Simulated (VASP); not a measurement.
Wanted: the native input for a VASP 6.6.1 run.

- Task: single point
- Functional: r2SCAN
- Potentials or basis: VASP PAW PBE potentials, release 64 (Pt)
- Cutoff: 520 eV
- k mesh: 24 × 24 × 12
- Occupations: gaussian, width 0.15 eV
- Spin: no spin polarisation
- Dipole correction: no
- Further INCAR settings: ALGO = Normal; EDIFF = 1e-06; NBANDS = 17

Pt:

```
Pt
1.0
     2.65098    0.00000    0.00000
    -1.32549    2.29582    0.00000
     0.00000    0.00000    4.90831
Pt
2
Direct
  0.66667 0.33333 0.75000
  0.33333 0.66667 0.25000
```

This cell differs from its parent crystal: strain -0.030 along x and y, +0.030 along z.

These files were run (other wordings do the same):

POSCAR

```
Pt
1.0
    2.6509802351      0.0000000000      0.0000000000
   -1.3254901176      2.2958162285      0.0000000000
    0.0000000000      0.0000000000      4.9083138610
Pt
2
Direct
    0.6666666667      0.3333333333      0.7500000000
    0.3333333333      0.6666666667      0.2500000000
```

INCAR.step1

```
SYSTEM = Pt
  PREC = Accurate
  ENCUT = 520
  ISMEAR = 0
  SIGMA = 0.15
  LREAL = .False.
  LASPH = .True.
  NELM = 100
  NBANDS = 17
  GGA = PE
  ALGO = Normal
  EDIFF = 1E-4
  LWAVE = .True.
  LCHARG = .False.
```

INCAR.step2

```
SYSTEM = Pt
  PREC = Accurate
  ENCUT = 520
  EDIFF = 1E-6
  ISMEAR = 0
  SIGMA = 0.15
  LREAL = .False.
  LASPH = .True.
  NELM = 100
  ALGO = Normal
  ISIF = 2
  LWAVE = .False.
  LCHARG = .False.
  METAGGA = R2SCAN
  LMIXTAU = .True.
  NBANDS = 17
  ISTART = 1
```

KPOINTS

```
Automatic mesh
0
Gamma
  24 24 12
  0 0 0
```

Potentials or basis: VASP PAW PBE potentials, release 64 (Pt).

Run with:

```bash
$ cat potpaw_PBE.64/Pt/POTCAR > POTCAR
$ cp INCAR.step1 INCAR
$ mpirun -np 1 vasp_std > vasp.out
$ cp INCAR.step2 INCAR
$ mpirun -np 1 vasp_std > vasp.out
```

Results of the run:

The pressure is 13.7 GPa. The band gap on the k mesh is zero (bands 10 and 11 overlap by 1.74 eV).

Caveat: the cell differs from its parent crystal (strain -0.030 along x and y, +0.030 along z); the stress differs along the axes, from 0 to 20 GPa; the PAW data sets were made with another functional, which shifts forces and pressure a little; spin-orbit coupling is left out, which moves the levels of the heavy elements.

Run time: 17 min on 1 thread of Intel Xeon 8259CL, with other jobs on the host, peak memory 0.3 GiB.
